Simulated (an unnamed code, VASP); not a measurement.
Pd4Pt: VASP beside the unnamed code

```
CELL_PARAMETERS angstrom
2.75636 0.00000 0.00000
-1.37818 2.38707 0.00000
0.00000 0.00000 11.91562
ATOMIC_POSITIONS crystal
Pd 0.00000 0.00000 0.10889
Pd 0.00000 0.00000 0.89111
Pd 0.33333 0.66667 0.69657
Pd 0.66667 0.33333 0.30343
Pt 0.00000 0.00000 0.50000
```

Alike in both runs: functional PBE; k mesh 12 × 12 × 4; occupations gaussian, width 0.1 eV; no spin polarisation.

The unnamed code relaxed the structure, and its values are those at the end. VASP's run is a single point on that final structure, the one shown.

|  | VASP | unnamed code |
| --- | --- | --- |
| version | VASP 6.6.1 | unnamed code |
| potentials or method | VASP PAW PBE potentials, release 64 (Pd, Pt) | scalar-relativistic, plane waves, PAW |
| plane-wave cutoff (eV) | 520 | 420 |
| valence electrons in the cell | 50 | 90 |

The unnamed code gave:

```
gap on the k mesh at the Fermi level (eV) : none
pressure (GPa)                            : 0.0
```

**Question.** What did VASP give for the same quantities?

**Answer.** gap on the k mesh at the Fermi level (eV): none; pressure (GPa): -0.3.

A gap of «none» marks a metal or a gap that the smearing closes. The functional is the same, so the differences come from potentials, cutoffs and numerics. VASP's potentials hold 50 valence electrons a cell and the unnamed code's 90, so a difference there can come from the potentials and not from the codes.

Neither program's run includes spin-orbit coupling.

Run times:

- unnamed code: 13 s of wall time on 3 threads of an Intel Xeon Platinum 8488C (Sapphire Rapids), started by `dft run input.yaml --threads 3 --pin off --max-ram 7680MiB --backend cpu --events-out ev --progress --plain --runs-dir out`.

Each time is that of a single run on a host shared with other jobs, which can slow it. The unnamed code's time covers its whole relaxation, of 4 steps. The unnamed code was a development build.
